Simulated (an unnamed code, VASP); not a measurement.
# GdAsRuO: VASP beside the unnamed code

Contents of INCAR:

```
PREC     = Accurate       # precision mode
ENCUT    = 520            # plane-wave cutoff, eV
EDIFF    = 1E-6           # SCF threshold, eV
ISMEAR   = 0              # smearing method
SIGMA    = 0.05           # smearing width, eV
LREAL    = F              # projectors in reciprocal space
LASPH    = T              # aspherical terms in the spheres
NELM     = 150            # most SCF steps
ALGO     = Normal         # electronic algorithm
ISIF     = 2              # what is computed and relaxed
LWAVE    = F              # write WAVECAR
LCHARG   = F              # write CHGCAR
ISPIN    = 2              # spin polarisation
MAGMOM   = 7 -7 0 0 0 0 0 0 # initial moments
LORBIT   = 11             # projections on sites
LMAXMIX  = 6              # l up to which the mixer works
GGA      = PE             # functional
NBANDS   = 57             # bands
KPAR     = 4
```

File KPOINTS:

```
regular mesh
0
Gamma
  8 8 4
```

POSCAR

```
GdAsRuO
1.0
    4.0618915770      0.0000000000      0.0000000000
    0.0000000000      4.0618915770      0.0000000000
    0.0000000000      0.0000000000      8.2127580676
Gd As Ru O
2 2 2 2
Direct
    0.5000000000      0.0000000000      0.1328404459
    0.0000000000      0.5000000000      0.8671595541
    0.5000000000      0.0000000000      0.6634420088
    0.0000000000      0.5000000000      0.3365579912
    0.0000000000      0.0000000000      0.5000000000
    0.5000000000      0.5000000000      0.5000000000
    0.0000000000      0.0000000000      0.0000000000
    0.5000000000      0.5000000000      0.0000000000
```

Input for the unnamed code:

```yaml
crystal:
  lattice:
    - [4.061891577, 0.0, 0.0]
    - [0.0, 4.061891577, 0.0]
    - [0.0, 0.0, 8.2127580676]
  atoms:
    - { symbol: Gd, position: [0.5, 0.0, 0.1328404459], spin: 7.0 }
    - { symbol: Gd, position: [0.0, 0.5, 0.8671595541], spin: -7.0 }
    - { symbol: As, position: [0.5, 0.0, 0.6634420088] }
    - { symbol: As, position: [0.0, 0.5, 0.3365579912] }
    - { symbol: Ru, position: [0.0, 0.0, 0.5] }
    - { symbol: Ru, position: [0.5, 0.5, 0.5] }
    - { symbol: O, position: [0.0, 0.0, 0.0] }
    - { symbol: O, position: [0.5, 0.5, 0.0] }
basis:
  ecutwfc: 420
  ecutrho_ratio: 4
kpoints:
  mp_grid: { grid: [8, 8, 4] }
hamiltonian:
  xc: pbe
scf:
  occupations: { method: gaussian, width: 0.05 }
  lower_state_search: "off"
output:
  forces: true
  stress: true
  eigenvalues: true
  populations: true
magnetization:
  spin_polarized: true
```

Alike in both runs: task single point; functional PBE; k mesh 8 × 8 × 4; occupations gaussian, width 0.05 eV; collinear spin.

|  | VASP | unnamed code |
| --- | --- | --- |
| version | VASP 6.6.1 | unnamed code |
| potentials or method | VASP PAW PBE potentials, release 64 (Gd, As, Ru_pv, O) | scalar-relativistic, plane waves, PAW |
| plane-wave cutoff (eV) | 520 | 420 |
| valence electrons in the cell | 86 | 110 |

|  | VASP | unnamed code | unnamed code less VASP |
| --- | --- | --- | --- |
| gap on the k mesh at the Fermi level (eV) | none | none | - |
| pressure (GPa) | 0.1 | -0.1 | -0.23 |
| traceless stress, the component that is largest in VASP (GPa) | -0.09 | -0.01 | +0.073 |
| rms of the force components (eV/Å) | 0.007 | 0.009 | +0.0019 |
| net moment per atom (μB) | 0.00 | 0.00 | 0.000 |
| size of the moment on the site where the two differ most (μB) | 6.75 | 6.78 | +0.021 |

Site moments also hang on the region over which each program counts them. Atom by atom the forces differ by 0.013 eV/Å (rms over components). A gap of «none» marks a metal or a gap that the smearing closes. The functional is the same, so the differences come from potentials, cutoffs and numerics. VASP's potentials hold 86 valence electrons a cell and the unnamed code's 110, so a difference there can come from the potentials and not from the codes.

Spin-orbit coupling is off throughout.

How long it took:

|  | VASP | unnamed code |
| --- | --- | --- |
| wall time | not given | 25 s |
| run on | 4 cores (one MPI rank each) | 4 threads |
| processor | AMD EPYC 7R13 (Zen 3) | Intel Xeon 6975P-C (Granite Rapids) |
| launch command | `mpirun -np 4 vasp_std > vasp.out` | `dft run input.yaml --threads 4 --pin off --max-ram 10240MiB --backend cpu --events-out ev --progress --plain --runs-dir out` |

Each time is that of a single run on a shared host, so it is rough. A run may also have computed things that aren't shown. The unnamed code was a development build. These times show the scale of the cost.
